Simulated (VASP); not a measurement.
A run of VASP 6.6.1 is set up as follows.

The input POSCAR:

```
BaTiO3
1.0
   -4.0373036200     -0.0114214300     -4.0258218700
   -0.0114515900     -4.0258319200      0.0000000000
   -4.0144004400      0.0114214300      4.0258218700
Ba Ti O
2 2 6
Direct
    0.0000000000      0.0000000000      0.0000000000
    0.5000000000      0.0000000000      0.5000000000
    0.5155000000      0.5155000000      0.0000000000
    0.0155000000      0.5155000000      0.5000000000
    0.7369500000      0.4914000000      0.7544500000
    0.2369500000      0.4914000000      0.2544500000
    0.7369500000      0.4914000000      0.2455500000
    0.2369500000      0.4914000000      0.7455500000
    0.9914000000      0.9825000000      0.5000000000
    0.4914000000      0.9825000000      0.0000000000
```

The input INCAR.step1:

```
ALGO     = Normal         # electronic algorithm
EDIFF    = 1E-6           # SCF threshold, eV
ENCUT    = 520            # plane-wave cutoff, eV
GGA      = PE             # functional
GGA_COMPAT= False        
ISIF     = 2              # what is computed and relaxed
ISMEAR   = -1             # smearing method
ISPIN    = 2              # spin polarisation
ISYM     = 0            
LASPH    = True           # aspherical terms in the spheres
LCHARG   = True           # write CHGCAR
LDAU     = True           # DFT+U
LDAUJ    = 0 0 0        
LDAUL    = -1 2 1         # shell
LDAUPRINT= 1            
LDAUTYPE = 2            
LDAUU    = 0 2.91 2.01    # U, eV
LMAXMIX  = 4              # l up to which the mixer works
LORBIT   = 11             # projections on sites
LREAL    = False          # projectors in reciprocal space
LWAVE    = False          # write WAVECAR
MAGMOM   = 0 0 1 1 0 0 0 0 0 0 # initial moments
NBANDS   = 55             # bands
NEDOS    = 2001           # points of the DOS
NELECT   = 82.0         
NELM     = 200            # most SCF steps
PREC     = Accurate       # precision mode
SIGMA    = 0.1            # smearing width, eV
```

KPOINTS.step1

```
k-points
0
Gamma
  3 5 3
```

INCAR.step2

```
ALGO     = Normal         # electronic algorithm
EDIFF    = 1E-6           # SCF threshold, eV
ENCUT    = 520            # plane-wave cutoff, eV
GGA      = PE             # functional
GGA_COMPAT= False        
ICHARG   = 11             # starting density
ISIF     = 2              # what is computed and relaxed
ISMEAR   = -5             # smearing method
ISPIN    = 2              # spin polarisation
ISYM     = 0            
LASPH    = True           # aspherical terms in the spheres
LCHARG   = False          # write CHGCAR
LDAU     = True           # DFT+U
LDAUJ    = 0 0 0        
LDAUL    = -1 2 1         # shell
LDAUPRINT= 1            
LDAUTYPE = 2            
LDAUU    = 0 2.91 2.01    # U, eV
LMAXMIX  = 4              # l up to which the mixer works
LORBIT   = 10             # projections on sites
LREAL    = False          # projectors in reciprocal space
LWAVE    = False          # write WAVECAR
MAGMOM   = 0 0 1 1 0 0 0 0 0 0 # initial moments
NEDOS    = 2001           # points of the DOS
NELECT   = 82.0         
NELM     = 200            # most SCF steps
PREC     = Accurate       # precision mode
SIGMA    = 0.1            # smearing width, eV
```

KPOINTS.step2

```
k-points
0
Gamma
  5 8 5
```

Potentials or basis: VASP PAW PBE potentials, release 64 (Ba_sv, Ti_sv, O).

The run is started by

```bash
$ cat potpaw_PBE.64/Ba_sv/POTCAR potpaw_PBE.64/Ti_sv/POTCAR potpaw_PBE.64/O/POTCAR > POTCAR
$ cp INCAR.step1 INCAR
$ cp KPOINTS.step1 KPOINTS
$ mpirun -np 1 vasp_std > vasp.out
$ cp INCAR.step2 INCAR
$ cp KPOINTS.step2 KPOINTS
$ mpirun -np 1 vasp_std > vasp.out
```

(1) Predict the site moments.

(2) What does it give for the net moment?

## Answers

(1) Ba +0.04; Ti +0.84; O -0.02 μB.

(2) 1.94 μB per cell.

Caveat: the k points lie up to 0.37 Å⁻¹ apart; the cell carries a net charge on a neutralising background, which shifts energy and pressure.

Timing: the VASP run behind this (10 atoms in its input) took 18 min of wall time on one MPI rank of Intel Xeon 6975P-C (Granite Rapids). The host was shared with other jobs, which can slow a run.
